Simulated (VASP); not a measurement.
# CdInO2 (C2/m) in VASP: single point with PBE

Aim: the single point of CdInO2 with PBE.

All numbers are computed with VASP 6.6.1; they aren't measurements. Logs are shortened: lines on timing, memory, paths and dates and some standing lists are left out, and cuts for length are marked.

### 1 The cell of the first run

It takes space group C2/m (No. 12, monoclinic). Conventional cell: a = 5.899 Å, b = 3.432 Å, c = 5.842 Å, α = 90.00°, β = 91.26°, γ = 90.00°. Cd (site symmetry 2/m) has 6 O at 2.30 to 2.33 Å within 3.0 Å. In (site symmetry 2/m) has 2 O at 1.99 Å within 2.6 Å. Within 2.6 Å of O (site symmetry m) lie 1 In at 1.99 Å and 3 Cd at 2.30 to 2.33 Å.

### 2 Single point, PBE

Contents of INCAR:

```
SYSTEM = CdInO2
ALGO     = Normal         ! electronic algorithm
EDIFF    = 1E-6           ! SCF threshold, eV
ENCUT    = 600            ! plane-wave cutoff, eV
GGA      = PE             ! functional
GGA_COMPAT= .False.      
ISIF     = 2              ! what is computed and relaxed
ISMEAR   = -1             ! smearing method
LASPH    = .True.         ! aspherical terms in the spheres
LCHARG   = .False.        ! write CHGCAR
LREAL    = .False.        ! projectors in reciprocal space
LWAVE    = .False.        ! write WAVECAR
NBANDS   = 26             ! bands
NELM     = 120            ! most SCF steps
PREC     = Accurate       ! precision mode
SIGMA    = 0.001          ! smearing width, eV
```

Contents of KPOINTS:

```
k-points
0
Gamma
  6 6 3
  0 0 0
```

Contents of POSCAR:

```
CdInO2
1.0
    2.9493530000      1.7160230000      0.0000000000
    2.9493530000     -1.7160230000      0.0000000000
    0.1284630000      0.0000000000     -5.8406240000
Cd In O
1 1 2
Direct
    0.0000000000      0.0000000000      0.0000000000
    0.5000000000      0.5000000000      0.5000000000
    0.3343000000      0.3343000000      0.2067000000
    0.6657000000      0.6657000000      0.7933000000
```

Potentials or basis: VASP PAW PBE potentials, release 64 (Cd, In_d, O).

Started as:

```console
$ cat potpaw_PBE.64/Cd/POTCAR potpaw_PBE.64/In_d/POTCAR potpaw_PBE.64/O/POTCAR > POTCAR
$ mpirun -np 1 vasp_std > vasp.out
```

OUTCAR:

```text
SYSTEM = CdInO2
   EDIFF = 1E-6
   ENCUT = 600
   GGA = PE
   ISIF = 2
   ISMEAR = -1
   LASPH = .True.
   LREAL = .False.
   NELM = 120
   PREC = Accurate

 ion  position               nearest neighbor table
   1  0.000  0.000  0.000-   4 2.30   4 2.30   3 2.30   3 2.30   3 2.33   4 2.33   2 3.39   2 3.39
                             2 3.39   2 3.39
   2  0.500  0.500  0.500-   3 1.99   4 1.99   1 3.39   1 3.39   1 3.39   1 3.39
   3  0.334  0.334  0.207-   2 1.99   1 2.30   1 2.30   1 2.33
   4  0.666  0.666  0.793-   2 1.99   1 2.30   1 2.30   1 2.33

  LATTYP: Found a base centered monoclinic cell.
 ALAT       =     5.8987060000
 B/A-ratio  =     0.5818303201
 C/A-ratio  =     0.9903929072
 COS(beta)  =    -0.0219894207

  Lattice vectors:

 A1 = (  -2.9493530000,  -1.7160230000,   0.0000000000)
 A2 = (  -2.9493530000,   1.7160230000,   0.0000000000)
 A3 = (   0.1284630000,   0.0000000000,  -5.8406240000)

Analysis of symmetry for initial positions (statically):
=====================================================================
 Subroutine PRICEL returns:
 Original cell was already a primitive cell.

 Routine SETGRP: Setting up the symmetry group for a
 base centered monoclinic supercell.

 Subroutine GETGRP returns: Found  4 space group operations
 (whereof  4 operations were pure point group operations)
 out of a pool of  4 trial point group operations.

The static configuration has the point symmetry C_2h.

Analysis of symmetry for dynamics (positions and initial velocities):
=====================================================================
 Subroutine PRICEL returns:
 Original cell was already a primitive cell.

 Routine SETGRP: Setting up the symmetry group for a
 base centered monoclinic supercell.

 Subroutine GETGRP returns: Found  4 space group operations
 (whereof  4 operations were pure point group operations)
 out of a pool of  4 trial point group operations.

The dynamic configuration has the point symmetry C_2h.

 Subroutine INISYM returns: Found  4 space group operations
 (whereof  4 operations are pure point group operations),
 and found     1 'primitive' translations

----------------------------------------------------------------------------------------

                                     Primitive cell

  volume of cell :      59.1206

  direct lattice vectors                    reciprocal lattice vectors
     2.949353000  1.716023000  0.000000000     0.169528707  0.291371386  0.003728740
     2.949353000 -1.716023000  0.000000000     0.169528707 -0.291371386  0.003728740
     0.128463000  0.000000000 -5.840624000     0.000000000  0.000000000 -0.171214583

  length of vectors
     3.412245310  3.412245310  5.842036584     0.337121893  0.337121893  0.171214583

  position of ions in fractional coordinates (direct lattice)
     0.000000000  0.000000000  0.000000000
     0.500000000  0.500000000  0.500000000
     0.334300000  0.334300000  0.206700000
     0.665700000  0.665700000  0.793300000

  ion indices of the primitive-cell ions
   primitive index   ion index
                 1           1
                 2           2
                 3           3
                 4           4

----------------------------------------------------------------------------------------

 KPOINTS: k-points

Automatic generation of k-mesh.
 Grid dimensions read from file:
 generate k-points for:    6    6    3

 Generating k-lattice:

  Cartesian coordinates                     Fractional coordinates (reciprocal lattice)
     0.028254784  0.048561898  0.000621457     0.166666667  0.000000000  0.000000000
     0.028254784 -0.048561898  0.000621457     0.000000000  0.166666667  0.000000000
     0.000000000  0.000000000 -0.057071528     0.000000000  0.000000000  0.333333333

  Length of vectors
     0.056186982  0.056186982  0.057071528

  Shift w.r.t. Gamma in fractional coordinates (k-lattice)
     0.000000000  0.000000000  0.000000000

 Subroutine IBZKPT returns following result:
 ===========================================

 Found     34 irreducible k-points:

 Following reciprocal coordinates:
            Coordinates               Weight
  0.000000  0.000000  0.000000      1.000000
  0.166667 -0.000000  0.000000      4.000000
  0.333333 -0.000000  0.000000      4.000000
  0.500000 -0.000000  0.000000      2.000000
  0.166667  0.166667  0.000000      2.000000
  0.333333  0.166667 -0.000000      4.000000
[... 16 lines left out ...]
 -0.333333  0.166667  0.333333      4.000000
 -0.166667  0.166667  0.333333      4.000000
 [... further k-points ...]
   k-points           NKPTS =     34   k-points in BZ     NKDIM =     34   number of bands    NBANDS=     26
   number of dos      NEDOS =    301   number of ions     NIONS =      4
   total plane-waves  NPLWV =  37632
   dimension x,y,z NGX =    28 NGY =   28 NGZ =   48
   dimension x,y,z NGXF=    56 NGYF=   56 NGZF=   96
   ions per type =               1   1   2
   NGX,Y,Z   is equivalent  to a cutoff of  13.64, 13.64, 13.66 a.u.
   NGXF,Y,Z  is equivalent  to a cutoff of  27.28, 27.28, 27.32 a.u.
 SYSTEM =  CdInO2
   PREC   = accura    normal or accurate (medium, high low for compatibility)
   ISTART =      0    job   : 0-new  1-cont  2-samecut
   ICHARG =      2    charge: 1-file 2-atom 10-const
   ISPIN  =      1    spin polarized calculation?
   LNONCOLLINEAR =      F non collinear calculations
   LSORBIT =      F    spin-orbit coupling
   LASPH  =      T    aspherical Exc in radial PAW
   ENCUT  =  600.0 eV  44.10 Ry    6.64 a.u.   6.82  6.82 11.67*2*pi/ulx,y,z
   NELM   =    120;   NELMIN=  2; NELMDL= -5     # of ELM steps
   EDIFF  = 0.1E-05   stopping-criterion for ELM
   LREAL  =      F    real-space projection
   EDIFFG = 0.1E-04   stopping-criterion for IOM
   NSW    =      0    number of steps for IOM
   IBRION =     -1    ionic relax: 0-MD 1-quasi-New 2-CG
   NFREE  =      0    steps in history (QN), initial steepest desc. (CG)
   ISIF   =      2    stress and relaxation
   ISYM   =      2    0-nonsym 1-usesym 2-fastsym
   POTIM  = 0.5000    time-step for ionic-motion
   TEBEG  =    0.0;   TEEND  =   0.0 temperature during run
   PSTRESS=    0.0 pullay stress
   NELECT =      37.0000    total number of electrons
   NUPDOWN=      -1.0000    fix difference up-down
   EMIN   =  10.00;   EMAX   =-10.00  energy-range for DOS
   EFERMI =   0.00;   METHOD = LEGACY
   ISMEAR =    -1;   SIGMA  =   0.00  broadening in eV -4-tet -1-fermi 0-gaus
   EFERMI_NEDOS =   21; number of points for ismear=-14 and -15
   IALGO  =     38    algorithm
   IMIX   =      4    mixing-type and parameters
     AMIX     =   0.40;   BMIX     =  1.00
     AMIX_MAG =   1.60;   BMIX_MAG =  1.00
  volume/ion in A,a.u.               =      14.78        99.74
  Fermi-wavevector in a.u.,A,eV,Ry     =   1.400326  2.646232 26.679826  1.960912
  Thomas-Fermi vector in A             =   2.523297
   LORBIT       =      0    0 simple, 1 ext, 2 COOP (PROOUT), +10 PAW based schemes
   GGA     = PE    functional components
   LHFCALC =     F    Hartree Fock is set to
   AEXX    =    0.0000 exact exchange contribution
   IVDW    =     0    specifies the selected vdW correction
   LEPSILON=     F    determine dielectric tensor
   LRPA    =     F    only Hartree local field effects (RPA)
 non-spin polarized calculation
  energy-cutoff  :      600.00
  volume of cell :       59.12
 maximum number of plane-waves:      1986
   NGX = 13   NGY = 13   NGZ = 23

 number of electron      37.0000004 magnetization

 Free energy of the ion-electron system (eV)
  ---------------------------------------------------
  ext. energy  EPLUGINS =         0.00000000
  ---------------------------------------------------
  free energy    TOTEN  =       -16.15268986 eV

  energy without entropy =      -16.15264821  energy(sigma->0) =      -16.15266904

 E-fermi :   5.6173     XC(G=0): -10.9802

 val. band max:        5.6162316426   @ k =  -0.1667   0.3333   0.3333
 cond. band min:       5.7288915215   @ k =   0.3333   0.1667   0.3333
 fundamental gap:      0.1126598789
 Fermi energy:         5.6173302548

 k-point     1 :       0.0000    0.0000    0.0000
  band No.  band energies     occupation
      1     -14.0682      2.00000
      2     -12.9773      2.00000
      3      -9.6726      2.00000
      4      -9.6700      2.00000
      5      -9.5366      2.00000
      6      -9.3980      2.00000
[... 18 lines left out ...]
     25      17.1969      0.00000
     26      17.9718      0.00000

 k-point     2 :       0.1667   -0.0000    0.0000
  band No.  band energies     occupation
      1     -13.9711      2.00000
      2     -12.9878      2.00000
      3      -9.6867      2.00000
      4      -9.6221      2.00000
      5      -9.5055      2.00000
      6      -9.4244      2.00000
[... 18 lines left out ...]
     25      16.1085      0.00000
     26      17.4207      0.00000

 k-point     3 :       0.3333   -0.0000    0.0000
  band No.  band energies     occupation
      1     -13.7701      2.00000
      2     -13.0101      2.00000
      3      -9.7349      2.00000
      4      -9.5617      2.00000
      5      -9.4660      2.00000
      6      -9.4225      2.00000
[... 18 lines left out ...]
     25      15.7094      0.00000
     26      16.7766      0.00000

 k-point     4 :       0.5000   -0.0000    0.0000
  band No.  band energies     occupation
      1     -13.6650      2.00000
      2     -13.0232      2.00000
      3      -9.7618      2.00000
      4      -9.5660      2.00000
      5      -9.4645      2.00000
      6      -9.3733      2.00000
[... 18 lines left out ...]
     25      15.4887      0.00000
     26      15.8631      0.00000
[... 496 lines left out ...]
      1     -13.6530      2.00000
      2     -13.0384      2.00000
      3      -9.6939      2.00000
      4      -9.5866      2.00000
      5      -9.4727      2.00000
      6      -9.3896      2.00000
[... 18 lines left out ...]
     25      14.7830      0.00000
     26      16.4376      0.00000

 k-point    23 :      -0.3333    0.1667    0.3333
  band No.  band energies     occupation
      1     -13.6752      2.00000
      2     -13.0057      2.00000
      3      -9.6904      2.00000
      4      -9.5506      2.00000
      5      -9.4870      2.00000
      6      -9.4371      2.00000
[... 18 lines left out ...]
     25      14.5278      0.00000
     26      16.5769      0.00000

 k-point    24 :      -0.1667    0.1667    0.3333
  band No.  band energies     occupation
      1     -13.7157      2.00000
      2     -13.1450      2.00000
      3      -9.6829      2.00000
      4      -9.5618      2.00000
      5      -9.4853      2.00000
      6      -9.4783      2.00000
[... 18 lines left out ...]
     25      15.4538      0.00000
     26      16.4998      0.00000

 [... further k-points ...]

------------------------ aborting loop because EDIFF is reached ----------------------------------------

  FORCE on cell =-STRESS in cart. coord.  units (eV):
  Direction    XX          YY          ZZ          XY          YZ          ZX
  --------------------------------------------------------------------------------------
  -------------------------------------------------------------------------------------
  Total        3.3514212      2.7483046      6.7199132      0.0000000      0.0000000     -2.4469379
  in kB       90.8239727     74.4794302    182.1105655      0.0000000      0.0000000    -66.3123514
  external PRESSURE =     115.8046561 kB  Pullay stress =       0.0000000 kB

 VOLUME and BASIS-vectors are now :
 -----------------------------------------------------------------------------
  energy-cutoff  :      600.00
  volume of cell :       59.12
      direct lattice vectors                 reciprocal lattice vectors
     2.949353000  1.716023000  0.000000000     0.169528707  0.291371386  0.003728740
     2.949353000 -1.716023000  0.000000000     0.169528707 -0.291371386  0.003728740
     0.128463000  0.000000000 -5.840624000     0.000000000  0.000000000 -0.171214583

 POSITION                                       TOTAL-FORCE (eV/Angst)
 -----------------------------------------------------------------------------------
      0.00000      0.00000      0.00000         0.000000     -0.000000      0.000000
      3.01358      0.00000     -2.92031         0.000000      0.000000      0.000000
      1.99849      0.00000     -1.20726        -0.783918     -0.000000      0.630615
      4.02868      0.00000     -4.63337         0.783918     -0.000000     -0.630615
 -----------------------------------------------------------------------------------
    total drift:                                0.000000     -0.000000     -0.000000

  FREE ENERGIE OF THE ION-ELECTRON SYSTEM (eV)
  ---------------------------------------------------
  free  energy   TOTEN  =       -16.1526898624 eV

  energy  without entropy=      -16.1526482079  energy(sigma->0) =      -16.15266904
```

It took 52 s on 1 thread of Intel Xeon (Emerald Rapids), shared host; peak memory 0.22 GiB.

Results:

```
Free energy            : -16.1527 eV
Pressure               : 11.6 GPa
Largest force          : 1.006 eV/Å
Band gap on the k mesh : zero (an odd number of electrons rules out a gap without spin polarisation)
```

Forces in eV/Å, atoms in the order of the input:
```
Cd   0.000  0.000  0.000
In   0.000  0.000  0.000
O   -0.784  0.000  0.631
O    0.784  0.000 -0.631
```

Stress tensor (GPa, compression positive):
```
 9.08  0.00 -6.63
 0.00  7.45  0.00
-6.63  0.00 18.21
```

Caveat: the stress differs along the axes, from 7 to 18 GPa; spin-orbit coupling is left out, which moves the levels of the heavy elements; an odd number of electrons without spin polarisation forces a metal; a magnetic or distorted state may lie lower.

The gap in the log of VASP goes by the Fermi energy; the results here count the filled bands.